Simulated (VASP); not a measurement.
# Ru2Pt (Fm-3m) in VASP: a series of runs

Runs on Ru2Pt. Level: PBE. Tasks: single point.

Program: VASP 6.6.1. These are calculated values, not measurements. Logs are shortened: lines on timing, memory, paths and dates and some standing lists are left out, and cuts for length are marked.

### 1 The cell of the first run

The structure is cubic, space group Fm-3m (No. 225). The conventional cell has a = 5.923 Å, b = 5.923 Å, c = 5.923 Å, α = 90.00°, β = 90.00°, γ = 90.00°. Ru (site symmetry -43m) has 4 Pt at 2.56 Å and 6 Ru at 2.96 Å within 3.4 Å. Pt (site symmetry m-3m) has 8 Ru at 2.56 Å within 3.4 Å.

The cell was generated, and may not be a known phase.

### 2 Single point, PBE

INCAR

```
SYSTEM = Ru2Pt
PREC     = Accurate       ! precision mode
ENCUT    = 500            ! plane-wave cutoff, eV
EDIFF    = 1E-6           ! SCF threshold, eV
ISMEAR   = 0              ! smearing method
SIGMA    = 0.2            ! smearing width, eV
LREAL    = .False.        ! projectors in reciprocal space
LASPH    = .True.         ! aspherical terms in the spheres
NELM     = 120            ! most SCF steps
ALGO     = Normal         ! electronic algorithm
ISIF     = 2              ! what is computed and relaxed
LWAVE    = .False.        ! write WAVECAR
LCHARG   = .False.        ! write CHGCAR
GGA      = PE             ! functional
NBANDS   = 26             ! bands
GGA_COMPAT= .False.
```

KPOINTS

```
regular mesh
0
Gamma
  7 7 7
  0 0 0
```

POSCAR

```
Ru2Pt
1.0
    0.0000000000      2.9616162087      2.9616162087
    2.9616162087      0.0000000000      2.9616162087
    2.9616162087      2.9616162087      0.0000000000
Ru Pt
2 1
Direct
    0.2500000000      0.2500000000      0.2500000000
    0.7500000000      0.7500000000      0.7500000000
    0.0000000000      0.0000000000      0.0000000000
```

Potentials or basis: VASP PAW PBE potentials, release 64 (Ru_pv, Pt).

Started as:

```sh
> cat potpaw_PBE.64/Ru_pv/POTCAR potpaw_PBE.64/Pt/POTCAR > POTCAR
> mpirun -np 1 vasp_std > vasp.out
```

OUTCAR:

```text
SYSTEM = Ru2Pt
   PREC = Accurate
   ENCUT = 500
   EDIFF = 1E-6
   ISMEAR = 0
   LREAL = .False.
   LASPH = .True.
   NELM = 120
   ISIF = 2
   GGA = PE

 ion  position               nearest neighbor table
   1  0.250  0.250  0.250-   3 2.56   3 2.56   3 2.56   3 2.56   2 2.96   2 2.96   2 2.96   2 2.96
                             2 2.96   2 2.96
   2  0.750  0.750  0.750-   3 2.56   3 2.56   3 2.56   3 2.56   1 2.96   1 2.96   1 2.96   1 2.96
                             1 2.96   1 2.96
   3  0.000  0.000  0.000-   2 2.56   1 2.56   2 2.56   1 2.56   2 2.56   2 2.56   1 2.56   1 2.56

  LATTYP: Found a face centered cubic cell.
 ALAT       =     5.9232324174

  Lattice vectors:

 A1 = (   0.0000000000,   2.9616162087,   2.9616162087)
 A2 = (   2.9616162087,   0.0000000000,   2.9616162087)
 A3 = (   2.9616162087,   2.9616162087,   0.0000000000)

Analysis of symmetry for initial positions (statically):
=====================================================================
 Subroutine PRICEL returns:
 Original cell was already a primitive cell.

 Routine SETGRP: Setting up the symmetry group for a
 face centered cubic supercell.

 Subroutine GETGRP returns: Found 48 space group operations
 (whereof 48 operations were pure point group operations)
 out of a pool of 48 trial point group operations.

The static configuration has the point symmetry O_h .

Analysis of symmetry for dynamics (positions and initial velocities):
=====================================================================
 Subroutine PRICEL returns:
 Original cell was already a primitive cell.

 Routine SETGRP: Setting up the symmetry group for a
 face centered cubic supercell.

 Subroutine GETGRP returns: Found 48 space group operations
 (whereof 48 operations were pure point group operations)
 out of a pool of 48 trial point group operations.

The dynamic configuration has the point symmetry O_h .

 Subroutine INISYM returns: Found 48 space group operations
 (whereof 48 operations are pure point group operations),
 and found     1 'primitive' translations

----------------------------------------------------------------------------------------

                                     Primitive cell

  volume of cell :      51.9537

  direct lattice vectors                    reciprocal lattice vectors
     0.000000000  2.961616209  2.961616209    -0.168826737  0.168826737  0.168826737
     2.961616209  0.000000000  2.961616209     0.168826737 -0.168826737  0.168826737
     2.961616209  2.961616209  0.000000000     0.168826737  0.168826737 -0.168826737

  length of vectors
     4.188357809  4.188357809  4.188357809     0.292416486  0.292416486  0.292416486

  position of ions in fractional coordinates (direct lattice)
     0.250000000  0.250000000  0.250000000
     0.750000000  0.750000000  0.750000000
     0.000000000  0.000000000  0.000000000

  ion indices of the primitive-cell ions
   primitive index   ion index
                 1           1
                 2           2
                 3           3

----------------------------------------------------------------------------------------

 KPOINTS: regular mesh

Automatic generation of k-mesh.
 Grid dimensions read from file:
 generate k-points for:    7    7    7

 Generating k-lattice:

  Cartesian coordinates                     Fractional coordinates (reciprocal lattice)
    -0.024118105  0.024118105  0.024118105     0.142857143  0.000000000  0.000000000
     0.024118105 -0.024118105  0.024118105     0.000000000  0.142857143  0.000000000
     0.024118105  0.024118105 -0.024118105     0.000000000  0.000000000  0.142857143

  Length of vectors
     0.041773784  0.041773784  0.041773784

  Shift w.r.t. Gamma in fractional coordinates (k-lattice)
     0.000000000  0.000000000  0.000000000

 Subroutine IBZKPT returns following result:
 ===========================================

 Found     20 irreducible k-points:

 Following reciprocal coordinates:
            Coordinates               Weight
  0.000000  0.000000  0.000000      1.000000
  0.142857  0.000000  0.000000      8.000000
  0.285714  0.000000  0.000000      8.000000
  0.428571  0.000000  0.000000      8.000000
  0.142857  0.142857  0.000000      6.000000
  0.285714  0.142857  0.000000     24.000000
[... 12 lines left out ...]
 -0.428571  0.428571  0.142857     24.000000
 -0.285714  0.428571  0.142857     24.000000
   k-points           NKPTS =     20   k-points in BZ     NKDIM =     20   number of bands    NBANDS=     26
   number of dos      NEDOS =    301   number of ions     NIONS =      3
   total plane-waves  NPLWV =  32768
   dimension x,y,z NGX =    32 NGY =   32 NGZ =   32
   dimension x,y,z NGXF=    64 NGYF=   64 NGZF=   64
   ions per type =               2   1
   NGX,Y,Z   is equivalent  to a cutoff of  12.70, 12.70, 12.70 a.u.
   NGXF,Y,Z  is equivalent  to a cutoff of  25.40, 25.40, 25.40 a.u.
 SYSTEM =  Ru2Pt
   PREC   = accura    normal or accurate (medium, high low for compatibility)
   ISTART =      0    job   : 0-new  1-cont  2-samecut
   ICHARG =      2    charge: 1-file 2-atom 10-const
   ISPIN  =      1    spin polarized calculation?
   LNONCOLLINEAR =      F non collinear calculations
   LSORBIT =      F    spin-orbit coupling
   LASPH  =      T    aspherical Exc in radial PAW
   ENCUT  =  500.0 eV  36.75 Ry    6.06 a.u.   7.64  7.64  7.64*2*pi/ulx,y,z
   NELM   =    120;   NELMIN=  2; NELMDL= -5     # of ELM steps
   EDIFF  = 0.1E-05   stopping-criterion for ELM
   LREAL  =      F    real-space projection
   EDIFFG = 0.1E-04   stopping-criterion for IOM
   NSW    =      0    number of steps for IOM
   IBRION =     -1    ionic relax: 0-MD 1-quasi-New 2-CG
   NFREE  =      0    steps in history (QN), initial steepest desc. (CG)
   ISIF   =      2    stress and relaxation
   ISYM   =      2    0-nonsym 1-usesym 2-fastsym
   POTIM  = 0.5000    time-step for ionic-motion
   TEBEG  =    0.0;   TEEND  =   0.0 temperature during run
   PSTRESS=    0.0 pullay stress
   NELECT =      38.0000    total number of electrons
   NUPDOWN=      -1.0000    fix difference up-down
   EMIN   =  10.00;   EMAX   =-10.00  energy-range for DOS
   EFERMI =   0.00;   METHOD = LEGACY
   ISMEAR =     0;   SIGMA  =   0.20  broadening in eV -4-tet -1-fermi 0-gaus
   EFERMI_NEDOS =   21; number of points for ismear=-14 and -15
   IALGO  =     38    algorithm
   IMIX   =      4    mixing-type and parameters
     AMIX     =   0.40;   BMIX     =  1.00
     AMIX_MAG =   1.60;   BMIX_MAG =  1.00
  volume/ion in A,a.u.               =      17.32       116.87
  Fermi-wavevector in a.u.,A,eV,Ry     =   1.475018  2.787379 29.601889  2.175677
  Thomas-Fermi vector in A             =   2.589718
   LORBIT       =      0    0 simple, 1 ext, 2 COOP (PROOUT), +10 PAW based schemes
   GGA     = PE    functional components
   LHFCALC =     F    Hartree Fock is set to
   AEXX    =    0.0000 exact exchange contribution
   IVDW    =     0    specifies the selected vdW correction
   LEPSILON=     F    determine dielectric tensor
   LRPA    =     F    only Hartree local field effects (RPA)
 non-spin polarized calculation
 Gauss-broadening in eV      SIGMA  =   0.20
  energy-cutoff  :      500.00
  volume of cell :       51.95
 maximum number of plane-waves:      1363
   NGX = 15   NGY = 15   NGZ = 15

 number of electron      37.9999992 magnetization

 Free energy of the ion-electron system (eV)
  ---------------------------------------------------
  ext. energy  EPLUGINS =         0.00000000
  ---------------------------------------------------
  free energy    TOTEN  =       -22.07665503 eV

  energy without entropy =      -21.96180636  energy(sigma->0) =      -22.01923069

 E-fermi :   9.1199     XC(G=0): -12.4144

 val. band max:        9.1149275864   @ k =   0.2857   0.1429   0.0000
 cond. band min:       9.1867659132   @ k =  -0.1429   0.1429   0.0000
 fundamental gap:      0.0718383268
 Fermi energy:         9.1198600319

 k-point     1 :       0.0000    0.0000    0.0000
  band No.  band energies     occupation
      1     -33.4922      2.00000
      2     -33.4922      2.00000
      3     -33.4922      2.00000
      4     -33.3164      2.00000
      5     -33.3164      2.00000
      6     -33.3164      2.00000
[... 18 lines left out ...]
     25      19.2287      0.00000
     26      19.2287      0.00000

 k-point     2 :       0.1429    0.0000    0.0000
  band No.  band energies     occupation
      1     -33.4835      2.00000
      2     -33.4835      2.00000
      3     -33.4825      2.00000
      4     -33.3280      2.00000
      5     -33.3252      2.00000
      6     -33.3252      2.00000
[... 18 lines left out ...]
     25      18.6538      0.00000
     26      18.6538      0.00000

 k-point     3 :       0.2857    0.0000    0.0000
  band No.  band energies     occupation
      1     -33.4592      2.00000
      2     -33.4592      2.00000
      3     -33.4578      2.00000
      4     -33.3569      2.00000
      5     -33.3496      2.00000
      6     -33.3496      2.00000
[... 18 lines left out ...]
     25      17.9885      0.00000
     26      18.2929      0.00000

 k-point     4 :       0.4286    0.0000    0.0000
  band No.  band energies     occupation
      1     -33.4265      2.00000
      2     -33.4244      2.00000
      3     -33.4244      2.00000
      4     -33.3916      2.00000
      5     -33.3846      2.00000
      6     -33.3846      2.00000
[... 18 lines left out ...]
     25      17.6408      0.00000
     26      18.6158      0.00000
[... 380 lines left out ...]
      1     -33.5023      2.00000
      2     -33.4820      2.00000
      3     -33.4247      2.00000
      4     -33.3849      2.00000
      5     -33.3321      2.00000
      6     -33.3099      2.00000
[... 18 lines left out ...]
     25      14.5812      0.00000
     26      19.6419      0.00000

 k-point    19 :      -0.4286    0.4286    0.1429
  band No.  band energies     occupation
      1     -33.5201      2.00000
      2     -33.5068      2.00000
      3     -33.4650      2.00000
      4     -33.3430      2.00000
      5     -33.3020      2.00000
      6     -33.2983      2.00000
[... 18 lines left out ...]
     25      12.7209      0.00000
     26      19.5251      0.00000

 k-point    20 :      -0.2857    0.4286    0.1429
  band No.  band energies     occupation
      1     -33.5229      2.00000
      2     -33.5041      2.00000
      3     -33.4273      2.00000
      4     -33.3814      2.00000
      5     -33.3071      2.00000
      6     -33.2931      2.00000
[... 18 lines left out ...]
     25      13.0849      0.00000
     26      19.9008      0.00000

------------------------ aborting loop because EDIFF is reached ----------------------------------------

  FORCE on cell =-STRESS in cart. coord.  units (eV):
  Direction    XX          YY          ZZ          XY          YZ          ZX
  --------------------------------------------------------------------------------------
  -------------------------------------------------------------------------------------
  Total       -0.0830252     -0.0830252     -0.0830252      0.0000000      0.0000000      0.0000000
  in kB       -2.5603783     -2.5603783     -2.5603783      0.0000000      0.0000000      0.0000000
  external PRESSURE =      -2.5603783 kB  Pullay stress =       0.0000000 kB

 VOLUME and BASIS-vectors are now :
 -----------------------------------------------------------------------------
  energy-cutoff  :      500.00
  volume of cell :       51.95
      direct lattice vectors                 reciprocal lattice vectors
     0.000000000  2.961616209  2.961616209    -0.168826737  0.168826737  0.168826737
     2.961616209  0.000000000  2.961616209     0.168826737 -0.168826737  0.168826737
     2.961616209  2.961616209  0.000000000     0.168826737  0.168826737 -0.168826737

 POSITION                                       TOTAL-FORCE (eV/Angst)
 -----------------------------------------------------------------------------------
      1.48081      1.48081      1.48081        -0.000000     -0.000000     -0.000000
      4.44242      4.44242      4.44242         0.000000      0.000000      0.000000
      0.00000      0.00000      0.00000         0.000000     -0.000000     -0.000000
 -----------------------------------------------------------------------------------
    total drift:                               -0.000000     -0.000000      0.000000

  FREE ENERGIE OF THE ION-ELECTRON SYSTEM (eV)
  ---------------------------------------------------
  free  energy   TOTEN  =       -22.0766550301 eV

  energy  without entropy=      -21.9618063576  energy(sigma->0) =      -22.01923069
```

Run time: 30 s. Hardware: 1 thread of Intel Xeon (Emerald Rapids), shared host; peak memory 0.18 GiB.

Results:

```
Free energy            : -22.0767 eV
Pressure               : -0.3 GPa
Band gap on the k mesh : zero (bands 19 and 20 overlap by 1.02 eV)
```

Caveat: spin-orbit coupling is left out, which moves the levels of the heavy elements.

### 3 Single point, PBE

INCAR

```
SYSTEM = Ru2Pt
PREC = Accurate
ENCUT = 500
EDIFF = 1E-6
ISMEAR = 0
SIGMA = 0.2
LREAL = .FALSE.
LASPH = .TRUE.
NELM = 120
ALGO = Normal
ISIF = 2
LWAVE = .FALSE.
LCHARG = .FALSE.
GGA = PE
NBANDS = 26
GGA_COMPAT = .FALSE.
```

KPOINTS

```
regular mesh
0
G
  6 6 6
  0 0 0
```

POSCAR

```
Ru2Pt
1.0
    0.0000000000      2.9613727901      2.9613727901
    2.9613727901      0.0000000000      2.9613727901
    2.9613727901      2.9613727901      0.0000000000
Ru Pt
2 1
Direct
    0.2500000000      0.2500000000      0.2500000000
    0.7500000000      0.7500000000      0.7500000000
    0.5000000000      0.5000000000      0.5000000000
```

Potentials or basis: VASP PAW PBE potentials, release 64 (Ru_pv, Pt).

Started as:

```sh
> cat potpaw_PBE.64/Ru_pv/POTCAR potpaw_PBE.64/Pt/POTCAR > POTCAR
> mpirun -np 1 vasp_std > vasp.out
```

It took 22 s on 1 thread of Intel Xeon (Emerald Rapids), shared host; peak memory 0.18 GiB.

Results (log left out):

| Property | Result |
| --- | --- |
| Free energy | -22.0824 eV |
| Pressure | -0.3 GPa |
| Band gap on the k mesh | zero (bands 19 and 20 overlap by 1.11 eV) |

Levels at points of the mesh, in eV from the Fermi level:
| k point | band 15 | band 16 | band 17 | band 18 | band 19 | band 20 | band 21 | band 22 | band 23 | band 24 |
| --- | --- | --- | --- | --- | --- | --- | --- | --- | --- | --- |
| (0.00, 0.00, 0.00) | -3.31 | -0.43 | -0.43 | 0.69 | 0.69 | 0.69 | 1.19 | 1.19 | 7.94 | 10.12 |
| (0.50, 0.00, 0.00) | -2.24 | -1.34 | -1.34 | -0.71 | -0.20 | -0.20 | 0.69 | 0.69 | 1.88 | 8.48 |
| (0.50, 0.50, 0.00) | -1.37 | -1.37 | -0.46 | 0.03 | 0.80 | 1.05 | 1.05 | 1.11 | 2.36 | 2.36 |

Caveat: spin-orbit coupling is left out, which moves the levels of the heavy elements.

The gap in the log of VASP goes by the Fermi energy; the results here count the filled bands.